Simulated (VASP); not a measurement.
# BP (F-43m) in VASP: a series of runs

The runs below take BP through G0W0 quasiparticle levels, with LDA.

Everything below comes from runs of VASP 6.6.1. Logs are shortened: lines on timing, memory, paths and dates and some standing lists are left out, and cuts for length are marked.

## (1) The cell of the first run

The structure is cubic, space group F-43m (No. 216). The conventional cell has a = 4.537 Å, b = 4.537 Å, c = 4.537 Å, α = 90.00°, β = 90.00°, γ = 90.00°. B (site symmetry -43m) has 4 P at 1.96 Å within 2.6 Å. P (site symmetry -43m) has 4 B at 1.96 Å within 2.6 Å.

## (2) G0W0 quasiparticle levels, LDA

Contents of POSCAR:

```
BP
1.0
    0.0000000000      2.2683154573      2.2683154573
    2.2683154573      0.0000000000      2.2683154573
    2.2683154573      2.2683154573      0.0000000000
B P
1 1
Direct
    0.0000000000      0.0000000000      0.0000000000
    0.2500000000      0.2500000000      0.2500000000
```

Contents of INCAR.step1:

```
  PREC = Accurate
  ENCUT = 500
  EDIFF = 1E-8
  ISMEAR = 0
  SIGMA = 0.01
  LREAL = False
  LASPH = True
  NELM = 100
  ALGO = Normal
  LWAVE = True
  LCHARG = False
  GGA = CA
```

Contents of INCAR.step2:

```
  PREC = Accurate
  ENCUT = 500
  EDIFF = 1E-8
  ISMEAR = 0
  SIGMA = 0.01
  LREAL = False
  LASPH = True
  NELM = 1
  ALGO = Exact
  LWAVE = True
  LCHARG = False
  GGA = CA
  NBANDS = 34
  LOPTICS = True
  ISTART = 1
```

Contents of INCAR.step3:

```
  PREC = Accurate
  ENCUT = 500
  EDIFF = 1E-8
  ISMEAR = 0
  SIGMA = 0.01
  LREAL = False
  LASPH = True
  ALGO = EVGW0
  LWAVE = False
  LCHARG = False
  GGA = CA
  NELMGW = 1
  NBANDS = 34
  ENCUTGW = 60.0
  NOMEGA = 48
  PRECFOCK = Fast
  ISTART = 1
  NBANDSGW = 12
```

Contents of KPOINTS:

```
regular mesh
0
Gamma
  4 4 4
```

Potentials or basis: VASP PAW LDA potentials, release 64 (B_GW, P_GW).

On the command line:

```sh
$ cat potpaw_LDA.64/B_GW/POTCAR potpaw_LDA.64/P_GW/POTCAR > POTCAR
$ cp INCAR.step1 INCAR
$ mpirun -np 1 vasp_std > vasp.out
$ cp INCAR.step2 INCAR
$ mpirun -np 1 vasp_std > vasp.out
$ cp INCAR.step3 INCAR
$ mpirun -np 1 vasp_std > vasp.out
```

OUTCAR:

```text
PREC = Accurate
   ENCUT = 500
   EDIFF = 1E-8
   ISMEAR = 0
   LREAL = False
   LASPH = True
   GGA = CA
   NELMGW = 1
   ENCUTGW = 60.0
   PRECFOCK = Fast
   ISTART = 1

 ion  position               nearest neighbor table
   1  0.000  0.000  0.000-   2 1.96   2 1.96   2 1.96   2 1.96
   2  0.250  0.250  0.250-   1 1.96   1 1.96   1 1.96   1 1.96

  LATTYP: Found a face centered cubic cell.
 ALAT       =     4.5366309146

  Lattice vectors:

 A1 = (   0.0000000000,   2.2683154573,   2.2683154573)
 A2 = (   2.2683154573,   0.0000000000,   2.2683154573)
 A3 = (   2.2683154573,   2.2683154573,   0.0000000000)

Analysis of symmetry for initial positions (statically):
=====================================================================
 Subroutine PRICEL returns:
 Original cell was already a primitive cell.

 Routine SETGRP: Setting up the symmetry group for a
 face centered cubic supercell.

 Subroutine GETGRP returns: Found 24 space group operations
 (whereof 24 operations were pure point group operations)
 out of a pool of 48 trial point group operations.

The static configuration has the point symmetry T_d .

Analysis of symmetry for dynamics (positions and initial velocities):
=====================================================================
 Subroutine PRICEL returns:
 Original cell was already a primitive cell.

 Routine SETGRP: Setting up the symmetry group for a
 face centered cubic supercell.

 Subroutine GETGRP returns: Found 24 space group operations
 (whereof 24 operations were pure point group operations)
 out of a pool of 48 trial point group operations.

The dynamic configuration has the point symmetry T_d .

 Subroutine INISYM returns: Found 24 space group operations
 (whereof 24 operations are pure point group operations),
 and found     1 'primitive' translations

----------------------------------------------------------------------------------------

                                     Primitive cell

  volume of cell :      23.3421

  direct lattice vectors                    reciprocal lattice vectors
     0.000000000  2.268315457  2.268315457    -0.220427894  0.220427894  0.220427894
     2.268315457  0.000000000  2.268315457     0.220427894 -0.220427894  0.220427894
     2.268315457  2.268315457  0.000000000     0.220427894  0.220427894 -0.220427894

  length of vectors
     3.207882483  3.207882483  3.207882483     0.381792312  0.381792312  0.381792312

  position of ions in fractional coordinates (direct lattice)
     0.000000000  0.000000000  0.000000000
     0.250000000  0.250000000  0.250000000

  ion indices of the primitive-cell ions
   primitive index   ion index
                 1           1
                 2           2

----------------------------------------------------------------------------------------

 KPOINTS: regular mesh

Automatic generation of k-mesh.
 Grid dimensions read from file:
 generate k-points for:    4    4    4

 Generating k-lattice:

  Cartesian coordinates                     Fractional coordinates (reciprocal lattice)
    -0.055106974  0.055106974  0.055106974     0.250000000  0.000000000  0.000000000
     0.055106974 -0.055106974  0.055106974     0.000000000  0.250000000  0.000000000
     0.055106974  0.055106974 -0.055106974     0.000000000  0.000000000  0.250000000

  Length of vectors
     0.095448078  0.095448078  0.095448078

  Shift w.r.t. Gamma in fractional coordinates (k-lattice)
     0.000000000  0.000000000  0.000000000

 Subroutine IBZKPT returns following result:
 ===========================================

 Found      8 irreducible k-points:

 Following reciprocal coordinates:
            Coordinates               Weight
  0.000000  0.000000  0.000000      1.000000
  0.250000  0.000000  0.000000      8.000000
  0.500000  0.000000  0.000000      4.000000
  0.250000  0.250000  0.000000      6.000000
  0.500000  0.250000  0.000000     24.000000
 -0.250000  0.250000  0.000000     12.000000
  0.500000  0.500000  0.000000      3.000000
 -0.250000  0.500000  0.250000      6.000000
   k-points           NKPTS =      8   k-points in BZ     NKDIM =     64   number of bands    NBANDS=     34
   number of dos      NEDOS =    301   number of ions     NIONS =      2
   total plane-waves  NPLWV =  13824
   dimension x,y,z NGX =    24 NGY =   24 NGZ =   24
   dimension x,y,z NGXF=    48 NGYF=   48 NGZF=   48
   ions per type =               1   1
   NGX,Y,Z   is equivalent  to a cutoff of  12.44, 12.44, 12.44 a.u.
   NGXF,Y,Z  is equivalent  to a cutoff of  24.88, 24.88, 24.88 a.u.
 SYSTEM =  unknown system
   PREC   = accura    normal or accurate (medium, high low for compatibility)
   ISTART =      1    job   : 0-new  1-cont  2-samecut
   ICHARG =      0    charge: 1-file 2-atom 10-const
   ISPIN  =      1    spin polarized calculation?
   LNONCOLLINEAR =      F non collinear calculations
   LSORBIT =      F    spin-orbit coupling
   LASPH  =      T    aspherical Exc in radial PAW
   ENCUT  =  500.0 eV  36.75 Ry    6.06 a.u.   5.85  5.85  5.85*2*pi/ulx,y,z
   NELM   =     60;   NELMIN=  2; NELMDL=  0     # of ELM steps
   EDIFF  = 0.1E-07   stopping-criterion for ELM
   LREAL  =      F    real-space projection
   EDIFFG = 0.1E-06   stopping-criterion for IOM
   NSW    =      0    number of steps for IOM
   IBRION =     -1    ionic relax: 0-MD 1-quasi-New 2-CG
   NFREE  =      0    steps in history (QN), initial steepest desc. (CG)
   ISIF   =      0    stress and relaxation
   ISYM   =      3    0-nonsym 1-usesym 2-fastsym
   POTIM  = 0.5000    time-step for ionic-motion
   TEBEG  =    0.0;   TEEND  =   0.0 temperature during run
   PSTRESS=    0.0 pullay stress
   NELECT =       8.0000    total number of electrons
   NUPDOWN=      -1.0000    fix difference up-down
   EMIN   =  10.00;   EMAX   =-10.00  energy-range for DOS
   EFERMI =   0.00;   METHOD = LEGACY
   ISMEAR =     0;   SIGMA  =   0.01  broadening in eV -4-tet -1-fermi 0-gaus
   EFERMI_NEDOS =   21; number of points for ismear=-14 and -15
   IALGO  =     38    algorithm
   IMIX   =      4    mixing-type and parameters
     AMIX     =   0.40;   BMIX     =  1.00
     AMIX_MAG =   1.60;   BMIX_MAG =  1.00
  volume/ion in A,a.u.               =      11.67        78.76
  Fermi-wavevector in a.u.,A,eV,Ry     =   1.145666  2.164995 17.858336  1.312551
  Thomas-Fermi vector in A             =   2.282354
   LORBIT       =      0    0 simple, 1 ext, 2 COOP (PROOUT), +10 PAW based schemes
   GGA     = CA    functional components
   LHFCALC =     T    Hartree Fock is set to
   PRECFOCK=fast      Normal, Fast or Accurate (Low or Medium for compatibility)
   ENCUT4O =  -1.0   cutoff for four orbital integrals eV
   NKREDX  =     1    reduce k-point grid by
   NKREDY  =     1    reduce k-point grid by
   NKREDZ  =     1    reduce k-point grid by
   AEXX    =    1.0000 exact exchange contribution
   HFSCREEN=    0.0000 screening length (either q_TF or 0.3 A-1)
   HFSCREENC=   0.0000 screening length for correlation (either q_TF or 0.3 A-1)
   ENCUTFOCK=  -1.0 apply spherical cutoff to Coloumb kernel
   IVDW    =     0    specifies the selected vdW correction
   LEPSILON=     F    determine dielectric tensor
   LRPA    =     F    only Hartree local field effects (RPA)
   LRPAFORCE           =     F    calculate RPA forces
   ENCUTGW             =  60.0    cutoff for response function in eV
   ENCUTGWSOFT         =  48.0    soft cutoff for Coulomb kernel in GW response function in eV
   ENCUTLF             =  -1.0    cutoff for local field effects
   NELMGW              =     1    number of iterations in solving QP/BSE equation
   NELMHF              =     1    number of iterations in the inner HF iteration
   NKREDLFX            =     1    NKREDLFY  =   1   NKREDLFZ  =   1
 non-spin polarized calculation
 Gauss-broadening in eV      SIGMA  =   0.01
  energy-cutoff  :      500.00
  volume of cell :       23.34
 maximum number of plane-waves:       609
  NGX = 14; NGY = 14; NGZ = 14
   NGX = 11   NGY = 11   NGZ = 11
 maximum number of plane-waves:        28
 NGX is ok and might be reduce to    10

 QP shifts <psi_nk| G(iteration)W_0 |psi_nk>: iteration 1
 for sc-GW calculations column KS-energies equals QP-energies in previous step
 and V_xc(KS)=  KS-energies - (<T + V_ion + V_H > + <T+V_H+V_ion>^1  + <V_x>^1)

 k-point   1 :       0.0000    0.0000    0.0000
  band No.  KS-energies  QP-energies   sigma(KS)   V_xc(KS)     V^pw_x(r,r')   Z            occupation Imag(sigma)

      1      -8.3152      -8.6695     -12.6349     -12.1500     -20.4225       0.7304       2.0000       1.4764
      2       7.1010       7.3156     -13.2127     -13.4835     -15.2020       0.7924       2.0000       0.0639
      3       7.1010       7.3156     -13.2127     -13.4835     -15.2020       0.7924       2.0000       0.0639
      4       7.1010       7.3156     -13.2127     -13.4835     -15.2020       0.7924       2.0000       0.0639
      5      10.4605      11.4073     -11.0988     -12.3019      -6.9614       0.7869       0.0000      -0.0932
      6      10.4605      11.4073     -11.0988     -12.3019      -6.9614       0.7869       0.0000      -0.0932
      7      10.4605      11.4073     -11.0988     -12.3019      -6.9614       0.7869       0.0000      -0.0932
      8      14.4828      15.4814     -11.5688     -12.8717      -6.0452       0.7664       0.0000      -0.1981
      9      18.3459      18.8328      -9.3032      -9.9236      -3.3557       0.7848       0.0000      -0.3874
     10      19.1241      20.2156     -10.5128     -11.9227      -4.9202       0.7742       0.0000      -0.2960
     11      19.1241      20.2156     -10.5128     -11.9227      -4.9202       0.7742       0.0000      -0.2960
     12      22.6026      23.3013      -9.3832     -10.2758      -2.7967       0.7827       0.0000      -0.7441

 k-point   2 :       0.2500    0.0000    0.0000
  band No.  KS-energies  QP-energies   sigma(KS)   V_xc(KS)     V^pw_x(r,r')   Z            occupation Imag(sigma)

      1      -7.2086      -7.5123     -12.6719     -12.2516     -20.0950       0.7226       2.0000       1.2762
      2       2.2663       2.1363     -12.7449     -12.5731     -16.1296       0.7570       2.0000       0.1579
      3       5.9858       6.1144     -13.0730     -13.2368     -15.3100       0.7851       2.0000       0.0737
      4       5.9858       6.1144     -13.0730     -13.2368     -15.3100       0.7851       2.0000       0.0737
      5      11.0660      11.9539     -11.1902     -12.3196      -6.8175       0.7862       0.0000      -0.1022
      6      11.8101      12.8153     -11.0591     -12.3472      -6.5647       0.7803       0.0000      -0.1134
      7      11.8101      12.8153     -11.0591     -12.3472      -6.5647       0.7803       0.0000      -0.1134
      8      16.5946      17.6181     -10.9139     -12.2661      -4.9080       0.7569       0.0000      -0.2984
      9      17.9437      18.8746     -10.2034     -11.4004      -4.6474       0.7776       0.0000      -0.3039
     10      17.9437      18.8746     -10.2034     -11.4004      -4.6474       0.7776       0.0000      -0.3039
     11      19.9142      20.5374      -9.5884     -10.3921      -3.4278       0.7754       0.0000      -0.4652
     12      23.1690      24.0222      -9.9147     -11.0267      -3.2676       0.7672       0.0000      -0.6854
[... 68 lines left out ...]
      1      -3.4737      -3.5964     -12.9965     -12.8269     -19.0073       0.7230       2.0000       0.6630
      2      -1.4007      -1.7215     -12.8775     -12.4320     -18.1218       0.7202       2.0000       0.4333
      3       2.9816       2.8754     -12.8200     -12.6810     -16.0414       0.7636       2.0000       0.1255
      4       2.9816       2.8754     -12.8200     -12.6810     -16.0414       0.7636       2.0000       0.1255
      5       8.3703       8.9635     -10.2781     -11.0227      -6.2633       0.7967       0.0000      -0.0827
      6       8.6217       9.2845     -10.0976     -10.9234      -6.0528       0.8026       0.0000      -0.0798
      7      19.0484      20.4051     -11.3476     -13.1790      -4.6203       0.7408       0.0000      -0.4690
      8      19.0484      20.4051     -11.3476     -13.1790      -4.6203       0.7408       0.0000      -0.4690
      9      22.0877      23.4661     -10.9752     -12.7918      -4.0083       0.7587       0.0000      -0.6468
     10      23.5416      24.8442     -10.6619     -12.3683      -3.9512       0.7633       0.0000      -0.7118
     11      24.8596      26.0759     -11.0318     -12.6111      -4.5221       0.7702       0.0000      -0.8163
     12      24.8596      26.0759     -11.0318     -12.6111      -4.5221       0.7702       0.0000      -0.8163

 k-point   8 :      -0.2500    0.5000    0.2500
  band No.  KS-energies  QP-energies   sigma(KS)   V_xc(KS)     V^pw_x(r,r')   Z            occupation Imag(sigma)

      1      -3.1891      -3.2872     -13.1290     -12.9934     -19.0912       0.7234       2.0000       0.6300
      2      -0.8446      -1.1645     -13.1645     -12.7258     -18.3131       0.7294       2.0000       0.3978
      3       1.3838       1.1869     -12.1771     -11.9178     -15.5309       0.7592       2.0000       0.1733
      4       1.5863       1.4163     -12.2143     -11.9903     -15.5386       0.7589       2.0000       0.1692
      5      12.3145      13.2086     -10.5322     -11.6715      -5.8737       0.7848       0.0000      -0.1225
      6      13.7291      14.5486     -10.3964     -11.4364      -5.6029       0.7880       0.0000      -0.1470
      7      14.2575      15.3951     -11.0191     -12.4946      -5.6878       0.7710       0.0000      -0.1868
      8      14.5289      15.5133     -11.0483     -12.3320      -5.5596       0.7668       0.0000      -0.2093
      9      19.7271      21.0497     -11.1403     -12.8893      -4.5632       0.7562       0.0000      -0.4864
     10      23.0712      24.3725     -10.7542     -12.4774      -3.9101       0.7551       0.0000      -0.6999
     11      23.2901      24.6205     -11.4076     -13.1710      -4.5755       0.7544       0.0000      -0.7322
     12      27.6236      28.6606     -10.6495     -12.0293      -3.6795       0.7515       0.0000      -1.0492
```

Run time: 27 s. Hardware: 1 thread of Intel Xeon 8259CL, shared host; peak memory 0.2 GiB.

What came out:

```yaml
Band_gap_on_the_k_mesh_mean-field_level: 1.27 eV, indirect (least direct gap 3.36 eV)
Quasiparticle_gap: 1.65 eV
Least_direct_quasiparticle_gap: 4.09 eV
```

Caveat: the k points lie up to 0.60 Å⁻¹ apart; bands, screening cutoff and mesh are small and nothing is extrapolated, so the quasiparticle values aren't converged. A k mesh can miss the band edges.

[end of part 1 of 2]
